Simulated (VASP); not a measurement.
# PaGePt (P-6m2) in VASP: notebook

Runs on PaGePt. Level: PBEsol. Tasks: single point.

Everything below comes from runs of VASP 6.6.1. Logs are shortened: lines on timing, memory, paths and dates and some standing lists are left out, and cuts for length are marked.

## Step 1: The cell of the first run

It takes space group P-6m2 (No. 187, hexagonal). The conventional cell has a = 4.099 Å, b = 4.099 Å, c = 4.415 Å, α = 90.00°, β = 90.00°, γ = 120.00°. Within 4.5 Å of Pa (site symmetry -6m2) lie 6 Pt at 3.24 Å and 6 Ge at 3.24 Å and 8 Pa at 4.10 to 4.41 Å. Within 3.1 Å of Pt (site symmetry -6m2) lie 3 Ge at 2.37 Å. Within 3.1 Å of Ge (site symmetry -6m2) lie 3 Pt at 2.37 Å.

## Step 2: Single point, PBEsol, collinear spin

INCAR

```
PREC = Accurate ; ENCUT = 520
EDIFF = 1E-6 ; ISMEAR = 0
SIGMA = 0.05 ; LREAL = F
LASPH = T ; NELM = 150
ALGO = Normal ; ISIF = 2
LWAVE = F ; LCHARG = T
ISPIN = 2 ; MAGMOM = 2 0 0
LORBIT = 11 ; LMAXMIX = 6
GGA = PS ; LELF = T
LVHAR = T ; NBANDS = 30
```

KPOINTS

```
regular mesh
0
Gamma
  6 6 4
```

POSCAR

```
PaGePt
1.0
    4.0991133278      0.0000000000      0.0000000000
   -2.0495566639      3.5499362749      0.0000000000
    0.0000000000      0.0000000000      4.4145687967
Pa Pt Ge
1 1 1
Direct
    0.0000000000      0.0000000000      0.0000000000
    0.6666666667      0.3333333333      0.5000000000
    0.3333333333      0.6666666667      0.5000000000
```

Potentials or basis: VASP PAW PBE potentials, release 64 (Pa, Pt, Ge_d).

Command:

```sh
$ cat potpaw_PBE.64/Pa/POTCAR potpaw_PBE.64/Pt/POTCAR potpaw_PBE.64/Ge_d/POTCAR > POTCAR
$ mpirun -np 1 vasp_std > vasp.out
```

OUTCAR:

```text
PREC = Accurate
   ENCUT = 520
   EDIFF = 1E-6
   ISMEAR = 0
   LREAL = F
   LASPH = T
   NELM = 150
   ISIF = 2
   ISPIN = 2
   LORBIT = 11
   GGA = PS

 ion  position               nearest neighbor table
   1  0.000  0.000  0.000-   2 3.24   3 3.24   2 3.24   3 3.24   2 3.24   2 3.24   3 3.24   3 3.24
                             2 3.24   2 3.24   3 3.24   3 3.24
   2  0.667  0.333  0.500-   3 2.37   3 2.37   3 2.37   1 3.24   1 3.24   1 3.24   1 3.24   1 3.24
                             1 3.24
   3  0.333  0.667  0.500-   2 2.37   2 2.37   2 2.37   1 3.24   1 3.24   1 3.24   1 3.24   1 3.24
                             1 3.24

  LATTYP: Found a hexagonal cell.
 ALAT       =     4.0991133278
 C/A-ratio  =     1.0769570011

  Lattice vectors:

 A1 = (   4.0991133278,   0.0000000000,   0.0000000000)
 A2 = (  -2.0495566639,   3.5499362749,   0.0000000000)
 A3 = (   0.0000000000,   0.0000000000,   4.4145687967)

Analysis of symmetry for initial positions (statically):
=====================================================================
 Subroutine PRICEL returns:
 Original cell was already a primitive cell.

 Routine SETGRP: Setting up the symmetry group for a
 hexagonal supercell.

 Subroutine GETGRP returns: Found 12 space group operations
 (whereof 12 operations were pure point group operations)
 out of a pool of 24 trial point group operations.

The static configuration has the point symmetry D_3h.

Analysis of symmetry for dynamics (positions and initial velocities):
=====================================================================
 Subroutine PRICEL returns:
 Original cell was already a primitive cell.

 Routine SETGRP: Setting up the symmetry group for a
 hexagonal supercell.

 Subroutine GETGRP returns: Found 12 space group operations
 (whereof 12 operations were pure point group operations)
 out of a pool of 24 trial point group operations.

The dynamic configuration has the point symmetry D_3h.

Analysis of structural, dynamic, and magnetic symmetry:
=====================================================================
 Subroutine PRICEL returns:
 Original cell was already a primitive cell.

 Routine SETGRP: Setting up the symmetry group for a
 hexagonal supercell.

 Subroutine GETGRP returns: Found 12 space group operations
 (whereof 12 operations were pure point group operations)
 out of a pool of 24 trial point group operations.

The overall configuration has the point symmetry D_3h.

 Subroutine INISYM returns: Found 12 space group operations
 (whereof 12 operations are pure point group operations),
 and found     1 'primitive' translations

----------------------------------------------------------------------------------------

                                     Primitive cell

  volume of cell :      64.2390

  direct lattice vectors                    reciprocal lattice vectors
     4.099113328  0.000000000  0.000000000     0.243955197  0.140847599  0.000000000
    -2.049556664  3.549936275  0.000000000     0.000000000  0.281695197  0.000000000
     0.000000000  0.000000000  4.414568797     0.000000000  0.000000000  0.226522690

  length of vectors
     4.099113328  4.099113328  4.414568797     0.281695197  0.281695197  0.226522690

  position of ions in fractional coordinates (direct lattice)
     0.000000000  0.000000000  0.000000000
     0.666666667  0.333333333  0.500000000
     0.333333333  0.666666667  0.500000000

  ion indices of the primitive-cell ions
   primitive index   ion index
                 1           1
                 2           2
                 3           3

----------------------------------------------------------------------------------------

 KPOINTS: regular mesh

Automatic generation of k-mesh.
 Grid dimensions read from file:
 generate k-points for:    6    6    4

 Generating k-lattice:

  Cartesian coordinates                     Fractional coordinates (reciprocal lattice)
     0.040659200  0.023474600  0.000000000     0.166666667  0.000000000  0.000000000
     0.000000000  0.046949200  0.000000000     0.000000000  0.166666667  0.000000000
     0.000000000  0.000000000  0.056630673     0.000000000  0.000000000  0.250000000

  Length of vectors
     0.046949200  0.046949200  0.056630673

  Shift w.r.t. Gamma in fractional coordinates (k-lattice)
     0.000000000  0.000000000  0.000000000

 Subroutine IBZKPT returns following result:
 ===========================================

 Found     21 irreducible k-points:

 Following reciprocal coordinates:
            Coordinates               Weight
  0.000000  0.000000  0.000000      1.000000
  0.166667  0.000000  0.000000      6.000000
  0.333333  0.000000  0.000000      6.000000
  0.500000  0.000000  0.000000      3.000000
  0.166667  0.166667  0.000000      6.000000
  0.333333  0.166667  0.000000     12.000000
[... 13 lines left out ...]
  0.333333  0.166667  0.500000     12.000000
  0.333333  0.333333  0.500000      2.000000
   k-points           NKPTS =     21   k-points in BZ     NKDIM =     21   number of bands    NBANDS=     30
   number of dos      NEDOS =    301   number of ions     NIONS =      3
   total plane-waves  NPLWV =  32400
   dimension x,y,z NGX =    30 NGY =   30 NGZ =   36
   dimension x,y,z NGXF=    60 NGYF=   60 NGZF=   72
   ions per type =               1   1   1
   NGX,Y,Z   is equivalent  to a cutoff of  12.17, 12.17, 13.56 a.u.
   NGXF,Y,Z  is equivalent  to a cutoff of  24.33, 24.33, 27.11 a.u.
 SYSTEM =  unknown system
   PREC   = accura    normal or accurate (medium, high low for compatibility)
   ISTART =      0    job   : 0-new  1-cont  2-samecut
   ICHARG =      2    charge: 1-file 2-atom 10-const
   ISPIN  =      2    spin polarized calculation?
   LNONCOLLINEAR =      F non collinear calculations
   LSORBIT =      F    spin-orbit coupling
   LASPH  =      T    aspherical Exc in radial PAW
   ENCUT  =  520.0 eV  38.22 Ry    6.18 a.u.   7.62  7.62  8.21*2*pi/ulx,y,z
   NELM   =    150;   NELMIN=  2; NELMDL= -5     # of ELM steps
   EDIFF  = 0.1E-05   stopping-criterion for ELM
   LREAL  =      F    real-space projection
   EDIFFG = 0.1E-04   stopping-criterion for IOM
   NSW    =      0    number of steps for IOM
   IBRION =     -1    ionic relax: 0-MD 1-quasi-New 2-CG
   NFREE  =      0    steps in history (QN), initial steepest desc. (CG)
   ISIF   =      2    stress and relaxation
   ISYM   =      2    0-nonsym 1-usesym 2-fastsym
   POTIM  = 0.5000    time-step for ionic-motion
   TEBEG  =    0.0;   TEEND  =   0.0 temperature during run
   PSTRESS=    0.0 pullay stress
   NELECT =      37.0000    total number of electrons
   NUPDOWN=      -1.0000    fix difference up-down
   EMIN   =  10.00;   EMAX   =-10.00  energy-range for DOS
   EFERMI =   0.00;   METHOD = LEGACY
   ISMEAR =     0;   SIGMA  =   0.05  broadening in eV -4-tet -1-fermi 0-gaus
   EFERMI_NEDOS =   21; number of points for ismear=-14 and -15
   IALGO  =     38    algorithm
   IMIX   =      4    mixing-type and parameters
     AMIX     =   0.40;   BMIX     =  1.00
     AMIX_MAG =   1.60;   BMIX_MAG =  1.00
  volume/ion in A,a.u.               =      21.41       144.50
  Fermi-wavevector in a.u.,A,eV,Ry     =   1.362100  2.573997 25.243130  1.855318
  Thomas-Fermi vector in A             =   2.488619
   LORBIT       =     11    0 simple, 1 ext, 2 COOP (PROOUT), +10 PAW based schemes
   GGA     = PS    functional components
   LHFCALC =     F    Hartree Fock is set to
   AEXX    =    0.0000 exact exchange contribution
   IVDW    =     0    specifies the selected vdW correction
   LEPSILON=     F    determine dielectric tensor
   LRPA    =     F    only Hartree local field effects (RPA)
 spin polarized calculation
 Gauss-broadening in eV      SIGMA  =   0.05
  energy-cutoff  :      520.00
  volume of cell :       64.24
 maximum number of plane-waves:      1744
   NGX = 15   NGY = 15   NGZ = 17

 number of electron      37.0000000 magnetization       0.7555325

 Free energy of the ion-electron system (eV)
  ---------------------------------------------------
  ext. energy  EPLUGINS =         0.00000000
  ---------------------------------------------------
  free energy    TOTEN  =       -23.98612227 eV

  energy without entropy =      -23.97984493  energy(sigma->0) =      -23.98298360

 E-fermi :   9.4255     XC(G=0): -11.8169

 val. band max:        9.4229174155   @ k =   0.1667   0.0000   0.5000
 cond. band min:       9.4520278232   @ k =   0.3333   0.1667   0.0000
 fundamental gap:      0.0291104077
 Fermi energy:         9.4255317077

 spin component 1

 k-point     1 :       0.0000    0.0000    0.0000
  band No.  band energies     occupation
      1     -33.2249      1.00000
      2     -14.6124      1.00000
      3     -14.6068      1.00000
      4     -14.6068      1.00000
      5     -14.5912      1.00000
      6     -14.5912      1.00000
[... 682 lines left out ...]
     29      14.6168      0.00000
     30      15.5855      0.00000
 Fermi energy:         9.4255317077

 spin component 2

 k-point     1 :       0.0000    0.0000    0.0000
  band No.  band energies     occupation
      1     -32.9639      1.00000
      2     -14.6121      1.00000
      3     -14.6042      1.00000
      4     -14.6042      1.00000
      5     -14.5911      1.00000
      6     -14.5911      1.00000
[... 682 lines left out ...]
     29      14.8386      0.00000
     30      15.7291      0.00000

------------------------ aborting loop because EDIFF is reached ----------------------------------------

  FORCE on cell =-STRESS in cart. coord.  units (eV):
  Direction    XX          YY          ZZ          XY          YZ          ZX
  --------------------------------------------------------------------------------------
  -------------------------------------------------------------------------------------
  Total        1.2533464      1.2533464     -7.3997071      0.0000000      0.0000000      0.0000000
  in kB       31.2595655     31.2595655   -184.5552230      0.0000000      0.0000000      0.0000000
  external PRESSURE =     -40.6786973 kB  Pullay stress =       0.0000000 kB

 VOLUME and BASIS-vectors are now :
 -----------------------------------------------------------------------------
  energy-cutoff  :      520.00
  volume of cell :       64.24
      direct lattice vectors                 reciprocal lattice vectors
     4.099113328  0.000000000  0.000000000     0.243955197  0.140847599  0.000000000
    -2.049556664  3.549936275  0.000000000     0.000000000  0.281695197  0.000000000
     0.000000000  0.000000000  4.414568797     0.000000000  0.000000000  0.226522690

 POSITION                                       TOTAL-FORCE (eV/Angst)
 -----------------------------------------------------------------------------------
      0.00000      0.00000      0.00000         0.000000      0.000000      0.000000
      2.04956      1.18331      2.20728        -0.000000     -0.000000      0.000000
     -0.00000      2.36662      2.20728         0.000000      0.000000      0.000000
 -----------------------------------------------------------------------------------
    total drift:                                0.000000     -0.000000     -0.000000

  FREE ENERGIE OF THE ION-ELECTRON SYSTEM (eV)
  ---------------------------------------------------
  free  energy   TOTEN  =       -23.9861222739 eV

  energy  without entropy=      -23.9798449284  energy(sigma->0) =      -23.98298360

 total charge

# of ion       s       p       d       f       tot
--------------------------------------------------
    1        2.142   5.896   1.060   1.231  10.329
    2        0.778   0.759   8.089   0.000   9.626
    3        1.106   1.355  10.111   0.000  12.572
--------------------------------------------------
tot          4.026   8.010  19.261   1.231  32.527

 magnetization (x)

# of ion       s       p       d       f       tot
--------------------------------------------------
    1        0.006   0.016   0.115   0.380   0.517
    2       -0.003   0.050  -0.011   0.000   0.036
    3       -0.003   0.001   0.007   0.000   0.005
--------------------------------------------------
tot          0.000   0.067   0.111   0.380   0.558
```

Wall time 2.2 min (1 thread of Intel Xeon Platinum 8488C (Sapphire Rapids), shared host); peak memory 0.26 GiB.

What came out:

| Quantity | Value |
| --- | --- |
| Free energy | -23.9861 eV |
| Pressure | -4.1 GPa |
| Net moment | 0.76 μB per cell |
| Site moments | Pa +0.52; Pt +0.04; Ge +0.01 μB |
| Valence electrons inside the program's atomic spheres | Pa 10.33; Pt 9.63; Ge 12.57 |

Caveat: the stress differs along the axes, from -18 to 3 GPa; the PAW data sets were made with another functional, which shifts forces and pressure a little; spin-orbit coupling is left out, which moves the levels of the heavy elements.

## Step 3: Single point, PBEsol, collinear spin

This run uses another cell than the first one, of 19.47 Å³/atom.

INCAR

```
SYSTEM = PaGePt
PREC = Accurate
ENCUT = 520
EDIFF = 1E-7
ISMEAR = 0
SIGMA = 0.05
LREAL = .FALSE.
LASPH = .TRUE.
NELM = 150
ALGO = Normal
ISIF = 2
LWAVE = .FALSE.
LCHARG = .FALSE.
ISPIN = 2
MAGMOM = 0.05 0 0
LORBIT = 11
LMAXMIX = 6
GGA = PS
NBANDS = 30
```

KPOINTS

```
Automatic mesh
0
G
  8 8 8
  0 0 0
```

POSCAR

```
PaGePt
1.0
    4.3051422362      0.0000000000      0.0000000000
   -2.1525711181      3.7283625435      0.0000000000
    0.0000000000      0.0000000000      3.6384626106
Pa Pt Ge
1 1 1
Direct
    0.0000000000      0.0000000000      0.0000000000
    0.6666666667      0.3333333333      0.5000000000
    0.3333333333      0.6666666667      0.5000000000
```

Potentials or basis: VASP PAW PBE potentials, release 64 (Pa, Pt, Ge_d).

Command:

```sh
$ cat potpaw_PBE.64/Pa/POTCAR potpaw_PBE.64/Pt/POTCAR potpaw_PBE.64/Ge_d/POTCAR > POTCAR
$ mpirun -np 1 vasp_std > vasp.out
```

Wall time 2.7 min (1 thread of Intel Xeon Platinum 8488C (Sapphire Rapids), shared host); peak memory 0.32 GiB.

The run converged. Its results:

```yaml
Free_energy: -24.8070 eV
Pressure: -0.1 GPa
Net_moment: 0.00 μB per cell
Valence_electrons_inside_the_program's_atomic_spheres: Pa 10.59; Pt 9.55; Ge 12.53
```

Stress tensor (GPa, compression positive):
```
-0.21  0.00  0.00
 0.00 -0.21  0.00
 0.00  0.00 -0.02
```

Levels at points of the mesh, in eV from the Fermi level:
Spin up:
```tsv
k point	band 16	band 17	band 18	band 19	band 20	band 21	band 22	band 23
(0.00, 0.00, 0.00)	-1.58	-1.09	-1.09	-0.13	0.78	0.78	0.96	1.03
(0.50, 0.00, 0.00)	-4.00	-1.25	-0.14	0.18	0.62	0.70	0.78	0.82
(0.00, 0.00, 0.50)	-2.51	-0.49	-0.49	-0.08	0.68	1.06	1.12	1.12
(0.50, 0.00, 0.50)	-3.09	-2.29	-1.64	-0.35	0.46	0.70	0.76	0.98
```
Spin down:
```tsv
k point	band 16	band 17	band 18	band 19	band 20	band 21	band 22	band 23
(0.00, 0.00, 0.00)	-1.58	-1.09	-1.09	-0.13	0.78	0.78	0.96	1.03
(0.50, 0.00, 0.00)	-4.00	-1.25	-0.14	0.18	0.62	0.70	0.78	0.82
(0.00, 0.00, 0.50)	-2.51	-0.49	-0.49	-0.08	0.68	1.06	1.12	1.12
(0.50, 0.00, 0.50)	-3.09	-2.29	-1.64	-0.35	0.46	0.70	0.76	0.98
```

Caveat: the PAW data sets were made with another functional, which shifts forces and pressure a little; spin-orbit coupling is left out, which moves the levels of the heavy elements.

(Part 1 of 2 ends here.)
